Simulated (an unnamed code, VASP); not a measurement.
# Two plane-wave programs on Cu6H

INCAR

```
SYSTEM = Cu6H
PREC = Accurate
ENCUT = 520
EDIFF = 1E-6
ISMEAR = 0
SIGMA = 0.1
LREAL = .False.
LASPH = .True.
NELM = 60
ALGO = Normal
ISIF = 2
LWAVE = .False.
LCHARG = .False.
LDIPOL = .True.
IDIPOL = 3
DIPOL = 0.5 0.5 0.297
GGA = PE
NBANDS = 80
```

The input KPOINTS:

```
Automatic mesh
0
Gamma
  5 5 1
  0 0 0
```

POSCAR

```
Cu6H
1.0
    5.1332392722      0.0000000000      0.0000000000
    0.0000000000      5.1332392722      0.0000000000
    0.0000000000      0.0000000000     21.5289058579
Cu H
12 2
Direct
    0.2500000000      0.2500000000      0.1857967157
    0.2500000000      0.7500000000      0.1857967157
    0.7500000000      0.2500000000      0.1857967157
    0.7500000000      0.7500000000      0.1857967157
    0.0000000000      0.0000000000      0.2677566944
    0.0000000000      0.5000000000      0.2677566944
    0.5000000000      0.0000000000      0.2677566944
    0.5000000000      0.5000000000      0.2677566944
    0.2500000000      0.2500000000      0.3497114952
    0.2500000000      0.7500000000      0.3497114952
    0.7500000000      0.2500000000      0.3497114952
    0.7500000000      0.7500000000      0.3497114952
    0.1349654246      1.0000000000      0.4704793604
    0.3650345754      1.0000000000      0.4704793604
```

Input for the unnamed code:

```yaml
crystal:
  lattice:
    - [5.1332392722, 0.0, 0.0]
    - [0.0, 5.1332392722, 0.0]
    - [0.0, 0.0, 21.5289058579]
  atoms:
    - { symbol: Cu, position: [0.25, 0.25, 0.1857967157] }
    - { symbol: Cu, position: [0.25, 0.75, 0.1857967157] }
    - { symbol: Cu, position: [0.75, 0.25, 0.1857967157] }
    - { symbol: Cu, position: [0.75, 0.75, 0.1857967157] }
    - { symbol: Cu, position: [0.0, 0.0, 0.2677566944] }
    - { symbol: Cu, position: [0.0, 0.5, 0.2677566944] }
    - { symbol: Cu, position: [0.5, 0.0, 0.2677566944] }
    - { symbol: Cu, position: [0.5, 0.5, 0.2677566944] }
    - { symbol: Cu, position: [0.25, 0.25, 0.3497114952] }
    - { symbol: Cu, position: [0.25, 0.75, 0.3497114952] }
    - { symbol: Cu, position: [0.75, 0.25, 0.3497114952] }
    - { symbol: Cu, position: [0.75, 0.75, 0.3497114952] }
    - { symbol: H, position: [0.1349654246, 1.0, 0.4704793604] }
    - { symbol: H, position: [0.3650345754, 1.0, 0.4704793604] }
basis:
  ecutwfc: 420
kpoints:
  mp_grid: { grid: [5, 5, 1] }
hamiltonian:
  xc: pbe
scf:
  occupations: { method: gaussian, width: 0.1 }
output:
  forces: true
  eigenvalues: true
  write_density: true
  write_potential: true
  elf: true
  volumetric_format: npy
efield:
  axis: 3
  dipole_correction: true
  ramp_width: 0.04
```

Alike in both runs: task single point; functional PBE; k mesh 5 × 5 × 1; occupations gaussian, width 0.1 eV; no spin polarisation.

```csv
,VASP,unnamed code
version,VASP 6.6.1,unnamed code
potentials or method,"VASP PAW PBE potentials, release 64 (Cu, H)","scalar-relativistic, plane waves, PAW"
plane-wave cutoff (eV),520,420
valence electrons in the cell,134,230
```

|  | VASP | unnamed code | unnamed code less VASP |
| --- | --- | --- | --- |
| gap on the k mesh at the Fermi level (eV) | none | none | - |
| rms of the force components (eV/Å) | 0.959 | 0.959 | -0.0001 |

Atom by atom the forces differ by 0.011 eV/Å (rms over components). A gap of «none» marks a metal or a gap that the smearing closes. VASP's potentials hold 134 valence electrons a cell and the unnamed code's 230, so a difference there can come from the potentials and not from the codes. The unnamed code's warnings: xc potential rough in thin density.

Time and hardware:

|  | unnamed code | VASP |
| --- | --- | --- |
| wall time | 25 s | not given |
| run on | 4 threads | 1 core |
| processor | Arm Neoverse V2 | Intel Xeon Platinum 8488C (Sapphire Rapids) |
| launch command | `dft run input.yaml --threads 4 --pin off --max-ram 12288MiB --backend cpu --events-out ev --progress --plain --runs-dir out` | `mpirun -np 1 vasp_std > vasp.out` |

Each time is that of a single run on a shared host, so it is rough. A time includes anything else that the run computed. The unnamed code was a development build. These times show the scale of the cost.
